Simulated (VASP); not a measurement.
# As3P2 (R-3c) in VASP: a series of runs, part 2 of 2

VASP 6.6.1. The steps go on from the part before.

## (4) Single point, PBE

INCAR

```
SYSTEM = As3P2
PREC = Accurate
ENCUT = 520
EDIFF = 1E-6
ISMEAR = 0
SIGMA = 0.1
LREAL = .False.
LASPH = .True.
NELM = 100
ALGO = Fast
ISIF = 2
LWAVE = .False.
LCHARG = .False.
GGA = PE
NBANDS = 36
```

KPOINTS

```
regular mesh
0
Gamma
  6 6 6
  0 0 0
```

POSCAR

```
As3P2
1.0
    3.1878472808      1.8405044857      5.8017293982
   -3.1878472808      1.8405044857      5.8017293982
    0.0000000000     -3.6810089714      5.8017293982
P As
4 6
Direct
    0.3470219107      0.3470219107      0.3470219107
    0.1529780893      0.1529780893      0.1529780893
    0.6529780893      0.6529780893      0.6529780893
    0.8470219107      0.8470219107      0.8470219107
    0.5438643621      0.9561356379      0.2500000000
    0.2500000000      0.5438643621      0.9561356379
    0.9561356379      0.2500000000      0.5438643621
    0.4561356379      0.0438643621      0.7500000000
    0.7500000000      0.4561356379      0.0438643621
    0.0438643621      0.7500000000      0.4561356379
```

Potentials or basis: VASP PAW PBE potentials, release 64 (P, As).

Command:

```
$ cat potpaw_PBE.64/P/POTCAR potpaw_PBE.64/As/POTCAR > POTCAR
$ mpirun -np 1 vasp_std > vasp.out
```

OUTCAR:

```text
SYSTEM = As3P2
   PREC = Accurate
   ENCUT = 520
   EDIFF = 1E-6
   ISMEAR = 0
   LREAL = .False.
   LASPH = .True.
   NELM = 100
   ISIF = 2
   GGA = PE

 ion  position               nearest neighbor table
   1  0.347  0.347  0.347-   6 2.52   7 2.52   5 2.52   9 2.57   8 2.57  10 2.57
   2  0.153  0.153  0.153-   6 2.52   7 2.52   5 2.52  10 2.57   8 2.57   9 2.57
   3  0.653  0.653  0.653-   9 2.52  10 2.52   8 2.52   6 2.57   5 2.57   7 2.57
   4  0.847  0.847  0.847-   9 2.52  10 2.52   8 2.52   7 2.57   5 2.57   6 2.57
   5  0.544  0.956  0.250-   1 2.52   2 2.52   3 2.57   4 2.57
   6  0.250  0.544  0.956-   1 2.52   2 2.52   3 2.57   4 2.57
   7  0.956  0.250  0.544-   1 2.52   2 2.52   4 2.57   3 2.57
   8  0.456  0.044  0.750-   3 2.52   4 2.52   1 2.57   2 2.57
   9  0.750  0.456  0.044-   3 2.52   4 2.52   1 2.57   2 2.57
  10  0.044  0.750  0.456-   3 2.52   4 2.52   2 2.57   1 2.57

  LATTYP: Found a trigonal (rhomboedric) cell.
 ALAT       =     6.8709454268
 COS(alpha) =     0.5694813075

  Lattice vectors:

[... 208 lines left out ...]
      2      -6.5458      2.00000
      3      -6.0739      2.00000
      4      -5.5319      2.00000
      5      -5.5319      2.00000
      6      -5.3943      2.00000
[... 925 lines left out ...]
     35       9.2203      0.00000
     36       9.4958      0.00000

 [... further k-points ...]

------------------------ aborting loop because EDIFF is reached ----------------------------------------

  FORCE on cell =-STRESS in cart. coord.  units (eV):
  Direction    XX          YY          ZZ          XY          YZ          ZX
  --------------------------------------------------------------------------------------
  -------------------------------------------------------------------------------------
  Total        0.1348393      0.1348393      0.1085089     -0.0000000      0.0000000      0.0000000
  in kB        1.0577523      1.0577523      0.8512025     -0.0000000      0.0000000      0.0000000
  external PRESSURE =       0.9889024 kB  Pullay stress =       0.0000000 kB

 VOLUME and BASIS-vectors are now :
 -----------------------------------------------------------------------------
  energy-cutoff  :      520.00
  volume of cell :      204.24
      direct lattice vectors                 reciprocal lattice vectors
     3.187847281  1.840504486  5.801729398     0.156845657  0.090554882  0.057454133
    -3.187847281  1.840504486  5.801729398    -0.156845657  0.090554882  0.057454133
     0.000000000 -3.681008971  5.801729398     0.000000000 -0.181109764  0.057454133

 POSITION                                       TOTAL-FORCE (eV/Angst)
 -----------------------------------------------------------------------------------
      0.00000      0.00000      6.03998        -0.000000      0.000000      0.006049
      0.00000      0.00000      2.66261        -0.000000      0.000000     -0.006049
      0.00000      0.00000     11.36521        -0.000000      0.000000     -0.006049
      0.00000      0.00000     14.74258        -0.000000      0.000000      0.006049
     -1.31426      1.84050     10.15303         0.002158      0.000000      0.000000
     -0.93679     -2.05843     10.15303        -0.001079      0.001869      0.000000
      2.25105      0.21793     10.15303        -0.001079     -0.001869      0.000000
      1.31426     -1.84050      7.25216        -0.002158      0.000000      0.000000
      0.93679      2.05843      7.25216         0.001079     -0.001869      0.000000
     -2.25105     -0.21793      7.25216         0.001079      0.001869      0.000000
 -----------------------------------------------------------------------------------
    total drift:                               -0.000000     -0.000000      0.000000

  FREE ENERGIE OF THE ION-ELECTRON SYSTEM (eV)
  ---------------------------------------------------
  free  energy   TOTEN  =       -45.7217308549 eV

  energy  without entropy=      -45.7009774679  energy(sigma->0) =      -45.71135416
```

OSZICAR:

```text
N       E                     dE             d eps       ncg     rms          rms(c)
DAV:   1     0.205812550387E+03    0.20581E+03   -0.20247E+04  2304   0.118E+03
DAV:   2    -0.274006341516E+02   -0.23321E+03   -0.22087E+03  2788   0.188E+02
DAV:   3    -0.454598679571E+02   -0.18059E+02   -0.17460E+02  2932   0.510E+01
DAV:   4    -0.458795938971E+02   -0.41973E+00   -0.41555E+00  2956   0.819E+00
DAV:   5    -0.458906806581E+02   -0.11087E-01   -0.11059E-01  2936   0.123E+00    0.101E+01
RMM:   6    -0.457464792312E+02    0.14420E+00   -0.20254E-01  2362   0.130E+00    0.593E+00
RMM:   7    -0.457240920888E+02    0.22387E-01   -0.14766E-01  2510   0.125E+00    0.709E-01
RMM:   8    -0.457212210883E+02    0.28710E-02   -0.20837E-02  2599   0.620E-01    0.151E-01
RMM:   9    -0.457215800291E+02   -0.35894E-03   -0.32757E-03  2957   0.241E-01    0.121E-01
RMM:  10    -0.457217157624E+02   -0.13573E-03   -0.60459E-04  2822   0.115E-01    0.670E-02
RMM:  11    -0.457217272816E+02   -0.11519E-04   -0.18882E-04  3030   0.562E-02    0.283E-02
RMM:  12    -0.457217303822E+02   -0.31006E-05   -0.38876E-05  3122   0.253E-02    0.259E-02
RMM:  13    -0.457217308549E+02   -0.47268E-06   -0.44401E-06  2339   0.947E-03
   1 F= -.45721731E+02 E0= -.45711354E+02  d E =-.207534E-01
```

Run time: 4.7 min. Hardware: 1 thread of Oxide Virtual Turin-like, shared host; peak memory 0.46 GiB.

What came out:

```yaml
Free_energy: -45.7217 eV
Pressure: 0.1 GPa
Largest_force: 0.006 eV/Å
Band_gap_on_the_k_mesh: zero (bands 25 and 26 overlap by 0.72 eV)
```

Forces on the atoms (eV/Å):
```
P    0.000  0.000  0.006
P    0.000  0.000 -0.006
P    0.000  0.000 -0.006
P    0.000  0.000  0.006
As   0.002  0.000  0.000
As  -0.001  0.002  0.000
As  -0.001 -0.002  0.000
As  -0.002  0.000  0.000
As   0.001 -0.002  0.000
As   0.001  0.002  0.000
```

## (5) The runs side by side

| task | cell | k mesh | cutoff (eV) | gap on the mesh (eV) | pressure (GPa) | largest force (eV/Å) |
| --- | --- | --- | --- | --- | --- | --- |
| single point | a = 6.823 Å, angles 56.0°, 10 atoms, atomic positions A | 3 × 3 × 3 | 520 | none | 0.2 | 0.03 |
| relaxation of cell and atoms | relaxed from a = 6.792 Å, angles 55.3°, 10 atoms, atomic positions B | 3 × 3 × 3 | 600 | none | 0.0 | 0.04 |
| single point | a = 6.871 Å, angles 55.3°, 10 atoms, atomic positions C | 6 × 6 × 6 | 520 | none | 0.1 | 0.01 |

Alike in all rows: level PBE; potentials or basis VASP PAW PBE potentials, release 64 (P, As); no spin polarisation; smearing gaussian 0.1 eV.

Caveats: some runs use coarse meshes.

Total energies depend on the potentials used, so only differences within one code and one set of settings carry meaning.
